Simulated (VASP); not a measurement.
# CmNiAs (P-6m2) in VASP: notebook

CmNiAs is run at these levels: PBEsol; tasks: relaxation of shape and atoms at fixed volume, single point.

Program: VASP 6.6.1. These are calculated values, not measurements. Logs are shortened: lines on timing, memory, paths and dates and some standing lists are left out, and cuts for length are marked.

## (1) The cell of the first run

Symmetry: P-6m2, No. 187, hexagonal system. The conventional cell has a = 4.030 Å, b = 4.030 Å, c = 3.892 Å, α = 90.00°, β = 90.00°, γ = 120.00°. As (site symmetry -6m2) has 3 Ni at 2.33 Å and 6 Cm at 3.03 Å within 3.1 Å. Ni (site symmetry -6m2) has 3 As at 2.33 Å and 6 Cm at 3.03 Å within 3.1 Å. Cm (site symmetry -6m2) has 6 Ni at 3.03 Å and 6 As at 3.03 Å and 8 Cm at 3.89 to 4.03 Å within 4.1 Å.

## (2) Relaxation of shape and atoms at fixed volume, PBEsol, collinear spin (18.24 Å³/atom)

The input, INCAR:

```
SYSTEM = CmNiAs
PREC = Accurate ; ENCUT = 600
EDIFF = 1E-6 ; ISMEAR = 0
SIGMA = 0.05 ; LREAL = .FALSE.
LASPH = .TRUE. ; NELM = 150
ALGO = Normal ; ISIF = 4
LWAVE = .FALSE. ; LCHARG = .FALSE.
ISPIN = 2 ; MAGMOM = 0 0.05 7.36
LORBIT = 11 ; LMAXMIX = 6
GGA = PS ; IBRION = 2
NSW = 60 ; EDIFFG = -0.01
```

The input, KPOINTS:

```
Automatic mesh
0
G
  10 10 8
  0 0 0
```

The input, POSCAR:

```
CmNiAs
1.0
    4.0297174620      0.0000000000      0.0000000000
   -2.0148587310      3.4898376922      0.0000000000
    0.0000000000      0.0000000000      3.8920733010
As Ni Cm
1 1 1
Direct
    0.6666666667      0.3333333333      0.5000000000
    0.3333333333      0.6666666667      0.5000000000
    0.0000000000      0.0000000000      0.0000000000
```

Potentials or basis: VASP PAW PBE potentials, release 64 (As, Ni, Cm).

On the command line:

```bash
cat potpaw_PBE.64/As/POTCAR potpaw_PBE.64/Ni/POTCAR potpaw_PBE.64/Cm/POTCAR > POTCAR
mpirun -np 1 vasp_std > vasp.out
```

OUTCAR:

```text
SYSTEM = CmNiAs
   PREC = Accurate
   ENCUT = 600
   EDIFF = 1E-6
   ISMEAR = 0
   LREAL = .FALSE.
   LASPH = .TRUE.
   NELM = 150
   ISIF = 4
   ISPIN = 2
   LORBIT = 11
   GGA = PS
   IBRION = 2
   NSW = 60
   EDIFFG = -0.01

 ion  position               nearest neighbor table
   1  0.667  0.333  0.500-   2 2.33   2 2.33   2 2.33   3 3.03   3 3.03   3 3.03   3 3.03   3 3.03
                             3 3.03
   2  0.333  0.667  0.500-   1 2.33   1 2.33   1 2.33   3 3.03   3 3.03   3 3.03   3 3.03   3 3.03
                             3 3.03
   3  0.000  0.000  0.000-   1 3.03   2 3.03   1 3.03   2 3.03   1 3.03   1 3.03   2 3.03   2 3.03
                             1 3.03   1 3.03   2 3.03   2 3.03

  LATTYP: Found a hexagonal cell.
 ALAT       =     4.0297174620
 C/A-ratio  =     0.9658427266

  Lattice vectors:

 A1 = (   4.0297174620,   0.0000000000,   0.0000000000)
 A2 = (  -2.0148587310,   3.4898376922,   0.0000000000)
 A3 = (   0.0000000000,   0.0000000000,   3.8920733010)

Analysis of symmetry for initial positions (statically):
=====================================================================
 Subroutine PRICEL returns:
 Original cell was already a primitive cell.

 Routine SETGRP: Setting up the symmetry group for a
 hexagonal supercell.

 Subroutine GETGRP returns: Found 12 space group operations
 (whereof 12 operations were pure point group operations)
 out of a pool of 24 trial point group operations.

The static configuration has the point symmetry D_3h.

Analysis of symmetry for dynamics (positions and initial velocities):
=====================================================================
 Subroutine PRICEL returns:
 Original cell was already a primitive cell.

 Routine SETGRP: Setting up the symmetry group for a
 hexagonal supercell.

 Subroutine GETGRP returns: Found 12 space group operations
 (whereof 12 operations were pure point group operations)
 out of a pool of 24 trial point group operations.

The dynamic configuration has the point symmetry D_3h.

Analysis of structural, dynamic, and magnetic symmetry:
=====================================================================
 Subroutine PRICEL returns:
 Original cell was already a primitive cell.

 Routine SETGRP: Setting up the symmetry group for a
 hexagonal supercell.

 Subroutine GETGRP returns: Found 12 space group operations
 (whereof 12 operations were pure point group operations)
 out of a pool of 24 trial point group operations.

The overall configuration has the point symmetry D_3h.

 Subroutine INISYM returns: Found 12 space group operations
 (whereof 12 operations are pure point group operations),
 and found     1 'primitive' translations

----------------------------------------------------------------------------------------

                                     Primitive cell

  volume of cell :      54.7345

  direct lattice vectors                    reciprocal lattice vectors
     4.029717462  0.000000000  0.000000000     0.248156356  0.143273139  0.000000000
    -2.014858731  3.489837692  0.000000000     0.000000000  0.286546278  0.000000000
     0.000000000  0.000000000  3.892073301     0.000000000  0.000000000  0.256932468

  length of vectors
     4.029717462  4.029717462  3.892073301     0.286546278  0.286546278  0.256932468

  position of ions in fractional coordinates (direct lattice)
     0.666666667  0.333333333  0.500000000
     0.333333333  0.666666667  0.500000000
     0.000000000  0.000000000  0.000000000

  ion indices of the primitive-cell ions
   primitive index   ion index
                 1           1
                 2           2
                 3           3

----------------------------------------------------------------------------------------

 KPOINTS: Automatic mesh

Automatic generation of k-mesh.
 Grid dimensions read from file:
 generate k-points for:   10   10    8

 Generating k-lattice:

  Cartesian coordinates                     Fractional coordinates (reciprocal lattice)
     0.024815636  0.014327314  0.000000000     0.100000000  0.000000000  0.000000000
     0.000000000  0.028654628  0.000000000     0.000000000  0.100000000  0.000000000
     0.000000000  0.000000000  0.032116559     0.000000000  0.000000000  0.125000000

  Length of vectors
     0.028654628  0.028654628  0.032116559

  Shift w.r.t. Gamma in fractional coordinates (k-lattice)
     0.000000000  0.000000000  0.000000000

 Subroutine IBZKPT returns following result:
 ===========================================

 Found     70 irreducible k-points:

 Following reciprocal coordinates:
            Coordinates               Weight
  0.000000  0.000000  0.000000      1.000000
  0.100000  0.000000  0.000000      6.000000
  0.200000  0.000000  0.000000      6.000000
  0.300000 -0.000000  0.000000      6.000000
  0.400000 -0.000000  0.000000      6.000000
  0.500000 -0.000000  0.000000      3.000000
[... 16 lines left out ...]
  0.300000  0.100000  0.125000     24.000000
  0.400000  0.100000  0.125000     24.000000
 [... further k-points ...]
   k-points           NKPTS =     70   k-points in BZ     NKDIM =     70   number of bands    NBANDS=     24
   number of dos      NEDOS =    301   number of ions     NIONS =      3
   total plane-waves  NPLWV =  32768
   dimension x,y,z NGX =    32 NGY =   32 NGZ =   32
   dimension x,y,z NGXF=    64 NGYF=   64 NGZF=   64
   ions per type =               1   1   1
   NGX,Y,Z   is equivalent  to a cutoff of  13.20, 13.20, 13.67 a.u.
   NGXF,Y,Z  is equivalent  to a cutoff of  26.40, 26.40, 27.34 a.u.
 SYSTEM =  CmNiAs
   PREC   = accura    normal or accurate (medium, high low for compatibility)
   ISTART =      0    job   : 0-new  1-cont  2-samecut
   ICHARG =      2    charge: 1-file 2-atom 10-const
   ISPIN  =      2    spin polarized calculation?
   LNONCOLLINEAR =      F non collinear calculations
   LSORBIT =      F    spin-orbit coupling
   LASPH  =      T    aspherical Exc in radial PAW
   ENCUT  =  600.0 eV  44.10 Ry    6.64 a.u.   8.05  8.05  7.77*2*pi/ulx,y,z
   NELM   =    150;   NELMIN=  2; NELMDL= -5     # of ELM steps
   EDIFF  = 0.1E-05   stopping-criterion for ELM
   LREAL  =      F    real-space projection
   EDIFFG = -.1E-01   stopping-criterion for IOM
   NSW    =     60    number of steps for IOM
   IBRION =      2    ionic relax: 0-MD 1-quasi-New 2-CG
   NFREE  =      1    steps in history (QN), initial steepest desc. (CG)
   ISIF   =      4    stress and relaxation
   ISYM   =      2    0-nonsym 1-usesym 2-fastsym
   POTIM  = 0.5000    time-step for ionic-motion
   TEBEG  =    0.0;   TEEND  =   0.0 temperature during run
   PSTRESS=    0.0 pullay stress
   NELECT =      33.0000    total number of electrons
   NUPDOWN=      -1.0000    fix difference up-down
   EMIN   =  10.00;   EMAX   =-10.00  energy-range for DOS
   EFERMI =   0.00;   METHOD = LEGACY
   ISMEAR =     0;   SIGMA  =   0.05  broadening in eV -4-tet -1-fermi 0-gaus
   EFERMI_NEDOS =   21; number of points for ismear=-14 and -15
   IALGO  =     38    algorithm
   IMIX   =      4    mixing-type and parameters
     AMIX     =   0.40;   BMIX     =  1.00
     AMIX_MAG =   1.60;   BMIX_MAG =  1.00
  volume/ion in A,a.u.               =      18.24       123.12
  Fermi-wavevector in a.u.,A,eV,Ry     =   1.383012  2.613513 26.024155  1.912721
  Thomas-Fermi vector in A             =   2.507649
   LORBIT       =     11    0 simple, 1 ext, 2 COOP (PROOUT), +10 PAW based schemes
   GGA     = PS    functional components
   LHFCALC =     F    Hartree Fock is set to
   AEXX    =    0.0000 exact exchange contribution
   IVDW    =     0    specifies the selected vdW correction
   LEPSILON=     F    determine dielectric tensor
   LRPA    =     F    only Hartree local field effects (RPA)
 conjugate gradient relaxation of ions
 spin polarized calculation
 Gauss-broadening in eV      SIGMA  =   0.05
  energy-cutoff  :      600.00
  volume of cell :       54.73
 maximum number of plane-waves:      1846
   NGX = 17   NGY = 17   NGZ = 15

--------------------------------------- Ionic step        1  -------------------------------------------

 number of electron      33.0000003 magnetization       0.0345336

 number of electron      33.0000003 magnetization      -0.4167597

 Free energy of the ion-electron system (eV)
  ---------------------------------------------------
  ext. energy  EPLUGINS =         0.00000000
  ---------------------------------------------------
  free energy    TOTEN  =       -28.19401056 eV

  energy without entropy =      -28.18296034  energy(sigma->0) =      -28.18848545

------------------------ aborting loop because EDIFF is reached ----------------------------------------

  FORCE on cell =-STRESS in cart. coord.  units (eV):
  Direction    XX          YY          ZZ          XY          YZ          ZX
  --------------------------------------------------------------------------------------
  -------------------------------------------------------------------------------------
  Total       -1.4442572     -1.4442572     -2.3757751      0.0000000      0.0000000      0.0000000
  in kB      -42.2760384    -42.2760384    -69.5432634      0.0000000      0.0000000      0.0000000
  external PRESSURE =     -51.3651134 kB  Pullay stress =       0.0000000 kB
[... 59 lines left out ...]
  energy  without entropy=      -28.1893336900  energy(sigma->0) =      -28.19495995

--------------------------------------- Ionic step        3  -------------------------------------------

 number of electron      33.0000006 magnetization      -0.4109351

 Free energy of the ion-electron system (eV)
  ---------------------------------------------------
  ext. energy  EPLUGINS =         0.00000000
  ---------------------------------------------------
  free energy    TOTEN  =       -28.20216204 eV

  energy without entropy =      -28.19070345  energy(sigma->0) =      -28.19643275

 E-fermi :   9.2806     XC(G=0): -11.9320

 val. band max:        9.2798446881   @ k =   0.3000   0.1000   0.2500
 cond. band min:       9.2819733378   @ k =   0.0000   0.0000   0.5000
 fundamental gap:      0.0021286497
 Fermi energy:         9.2806285712

 spin component 1

 k-point     1 :       0.0000    0.0000    0.0000
  band No.  band energies     occupation
      1     -40.1271      1.00000
      2     -10.4594      1.00000
      3     -10.4594      1.00000
      4     -10.4066      1.00000
      5      -3.1562      1.00000
      6       5.2965      1.00000
[... 637 lines left out ...]
     23      13.5622      0.00000
     24      14.0997      0.00000

 [... further k-points ...]

 spin component 2

 k-point     1 :       0.0000    0.0000    0.0000
  band No.  band energies     occupation
      1     -40.3516      1.00000
      2     -10.7314      1.00000
      3     -10.5292      1.00000
      4     -10.5292      1.00000
      5      -3.1586      1.00000
      6       5.2581      1.00000
[... 669 lines left out ...]
  FREE ENERGIE OF THE ION-ELECTRON SYSTEM (eV)
  ---------------------------------------------------
  free  energy   TOTEN  =       -28.2021620416 eV

  energy  without entropy=      -28.1907034541  energy(sigma->0) =      -28.19643275

 reached required accuracy - stopping structural energy minimisation

 total charge

# of ion       s       p       d       f       tot
--------------------------------------------------
    1        1.189   1.601   0.070   0.000   2.860
    2        0.494   0.482   8.423   0.000   9.400
    3        2.156   6.228   0.694   7.222  16.300
--------------------------------------------------
tot          3.840   8.311   9.187   7.222  28.560

 magnetization (x)

# of ion       s       p       d       f       tot
--------------------------------------------------
    1       -0.000  -0.005   0.001   0.000  -0.004
    2        0.000   0.004  -0.035   0.000  -0.030
    3        0.001   0.011   0.009  -0.424  -0.403
--------------------------------------------------
tot          0.001   0.010  -0.025  -0.424  -0.437
```

Run time: 8.3 min. Hardware: 1 thread of Intel Xeon Platinum 8488C (Sapphire Rapids), shared host; peak memory 0.39 GiB.

Results:

```yaml
Free_energy: -28.2022 eV
Energy_gained_by_relaxing: 2.7 meV/atom
Ionic_steps: 3
Pressure_after_relaxing: -6.2 GPa
Net_moment: -0.41 μB per cell
Site_moments: As -0.00; Ni -0.03; Cm -0.40 μB
Valence_electrons_inside_the_program's_atomic_spheres: As 2.86; Ni 9.40; Cm 16.30
```

The path:
```tsv
step	energy change (eV)	largest force (eV/Å)	pressure (GPa)	volume (Å³)
1	0.0000	0.0000	-5.14	54.73
2	-0.0066	0.0000	-5.65	54.73
3	-0.0082	0.0000	-6.24	54.73
```

Final structure:
```
As Ni Cm
1.0
     4.06665    0.00000    0.00000
    -2.03333    3.52182    0.00000
     0.00000    0.00000    3.82170
As Ni Cm
1 1 1
Direct
  0.66667 0.33333 0.50000
  0.33333 0.66667 0.50000
  0.00000 0.00000 0.00000
```

Levels at points of the mesh, in eV from the Fermi level:
Spin up:
```
           k point  band 14  band 15  band 16  band 17  band 18  band 19
(0.00, 0.00, 0.00)    -0.36    -0.36    -0.03    -0.03     0.48     0.48
(0.50, 0.00, 0.00)    -0.54    -0.46    -0.09     0.03     0.12     0.55
(0.00, 0.00, 0.50)    -0.56    -0.42     0.00     0.65     0.65     1.79
(0.50, 0.00, 0.50)    -0.71    -0.58    -0.19    -0.13    -0.01     0.57
```
Spin down:
```
           k point  band 13  band 14  band 15  band 16  band 17  band 18  band 19  band 20  band 21  band 22
(0.00, 0.00, 0.00)    -0.89    -0.89    -0.19    -0.19     0.08     0.08     0.59     0.68     1.27     1.60
(0.50, 0.00, 0.00)    -0.86    -0.61    -0.60    -0.11     0.03     0.03     0.45     0.47     0.67     4.42
(0.00, 0.00, 0.50)    -0.66    -0.66    -0.65    -0.65     0.22     0.60     1.75     1.75     2.39     2.39
(0.50, 0.00, 0.50)    -1.28    -0.77    -0.66    -0.48    -0.02     0.08     0.09     0.17     0.39     3.96
```

Caveat: the magnetic or orbital state may not be the lowest; the PAW data sets were made with another functional, which shifts forces and pressure a little; spin-orbit coupling is left out, which moves the levels of the heavy elements; a cell with one magnetic atom can't hold antiferromagnetic order, which such compounds often take.

## (3) Single point, PBEsol, collinear spin, ferromagnetic start

This run uses another cell than the first one, of 21.04 Å³/atom.

The input, INCAR:

```
PREC = Accurate
ENCUT = 520
EDIFF = 1E-6
ISMEAR = 0
SIGMA = 0.05
LREAL = F
LASPH = T
NELM = 150
ALGO = Normal
ISIF = 2
LWAVE = F
LCHARG = F
ISPIN = 2
MAGMOM = 0 0.8 7
LORBIT = 11
LMAXMIX = 6
GGA = PS
NBANDS = 28
```

The input, KPOINTS:

```
regular mesh
0
Gamma
  6 6 4
```

The input, POSCAR:

```
CmNiAs
1.0
    4.1922551274      0.0000000000      0.0000000000
   -2.0961275637      3.6305994395      0.0000000000
    0.0000000000      0.0000000000      4.1462759629
As Ni Cm
1 1 1
Direct
    0.6666666667      0.3333333333      0.5000000000
    0.3333333333      0.6666666667      0.5000000000
    0.0000000000      0.0000000000      0.0000000000
```

Potentials or basis: VASP PAW PBE potentials, release 64 (As, Ni, Cm).

On the command line:

```bash
cat potpaw_PBE.64/As/POTCAR potpaw_PBE.64/Ni/POTCAR potpaw_PBE.64/Cm/POTCAR > POTCAR
mpirun -np 1 vasp_std > vasp.out
```

Wall time 92 s (1 thread of Intel Xeon 6975P-C (Granite Rapids), shared host); peak memory 0.26 GiB.

Results (log left out):

```
Free energy                                           : -27.6535 eV
Pressure                                              : -14.7 GPa
Net moment                                            : -0.66 μB per cell
Site moments                                          : As +0.00; Ni +0.01; Cm -0.56 μB
Valence electrons inside the program's atomic spheres : As 2.77; Ni 9.24; Cm 16.15
```

Stress tensor (GPa, compression positive):
```
-15.11   0.00   0.00
  0.00 -15.11   0.00
  0.00   0.00 -13.93
```

Levels at points of the mesh, in eV from the Fermi level:
Spin up:
| k point | band 12 | band 13 | band 14 | band 15 | band 16 | band 17 | band 18 | band 19 | band 20 | band 21 |
| --- | --- | --- | --- | --- | --- | --- | --- | --- | --- | --- |
| (0.00, 0.00, 0.00) | -0.83 | -0.06 | -0.06 | 0.05 | 0.05 | 0.18 | 0.55 | 0.55 | 0.82 | 0.85 |
| (0.50, 0.00, 0.00) | -1.09 | -0.59 | -0.50 | -0.38 | -0.11 | -0.04 | 0.33 | 0.58 | 0.78 | 1.10 |
| (0.00, 0.00, 0.50) | -0.70 | -0.56 | -0.53 | -0.53 | 0.65 | 0.65 | 0.85 | 1.64 | 1.64 | 2.44 |
| (0.50, 0.00, 0.50) | -1.30 | -0.91 | -0.68 | -0.28 | -0.13 | -0.06 | 0.07 | 0.56 | 0.57 | 0.73 |
Spin down:
```
           k point  band 14  band 15  band 16  band 17  band 18  band 19  band 20  band 21
(0.00, 0.00, 0.00)    -0.60    -0.38     0.08     0.08     0.09     0.09     0.89     0.92
(0.50, 0.00, 0.00)    -0.76    -0.49    -0.01     0.05     0.06     0.37     0.42     0.61
(0.00, 0.00, 0.50)    -0.60    -0.41    -0.41    -0.06     0.25     1.68     1.68     2.39
(0.50, 0.00, 0.50)    -0.81    -0.74    -0.61    -0.21     0.03     0.10     0.23     0.48
```

Caveat: the k points lie up to 0.38 Å⁻¹ apart; the magnetic or orbital state may not be the lowest; the PAW data sets were made with another functional, which shifts forces and pressure a little; spin-orbit coupling is left out, which moves the levels of the heavy elements; a cell with one magnetic atom can't hold antiferromagnetic order, which such compounds often take.
